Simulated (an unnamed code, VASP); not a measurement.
# CuPt6: VASP beside the unnamed code

```
CELL_PARAMETERS angstrom
5.10723 0.00000 0.00000
0.00000 5.10723 0.00000
0.00000 0.00000 5.10723
ATOMIC_POSITIONS crystal
Cu 0.50000 0.50000 0.50000
Pt 0.16446 0.50000 0.50000
Pt 0.83554 0.50000 0.50000
Pt 0.50000 0.16446 0.50000
Pt 0.50000 0.83554 0.50000
Pt 0.50000 0.50000 0.16446
Pt 0.50000 0.50000 0.83554
```

Alike in both runs: task relaxation of cell and atoms; functional PBE; k mesh 4 × 4 × 4; occupations gaussian, width 0.1 eV; no spin polarisation.

|  | VASP | unnamed code |
| --- | --- | --- |
| version | VASP 6.6.1 | unnamed code |
| potentials or method | VASP PAW PBE potentials, release 64 (Cu, Pt), cutoff 600 eV | scalar-relativistic, plane waves, PAW |
| valence electrons in the cell | 71 | 127 |

```csv
,VASP,unnamed code,unnamed code less VASP
"gap on the k mesh at the Fermi level, each at its own relaxed structure (eV)",none,none,-
relaxed volume (Å³/atom),48.50,48.72,+0.223
relaxed cell length with the largest relative difference (Å),6.976,6.987,+0.0107
```

A gap of «none» marks a metal or a gap that the smearing closes. VASP's potentials hold 71 valence electrons a cell and the unnamed code's 127, so a difference there can come from the potentials and not from the codes.

Neither program's run includes spin-orbit coupling. Noted on VASP's run: the volume moved by over 15 %.

Cost of the runs:

|  | VASP | unnamed code |
| --- | --- | --- |
| wall time | not given | 124 s |
| run on | 1 core | 1 thread |
| processor | AMD EPYC 9R14 (Zen 4) | Intel Xeon 6975P-C (Granite Rapids) |
| launch command | `mpirun -np 1 vasp_std > vasp.out` | `dft run input.yaml --threads 1 --pin off --max-ram 2560MiB --backend cpu --events-out ev --progress --plain --runs-dir out` |

Each run was timed once on a shared host, so it is rough. The unnamed code's time covers its whole relaxation, of 17 steps. The unnamed code was a development build. These times show the scale of the cost.
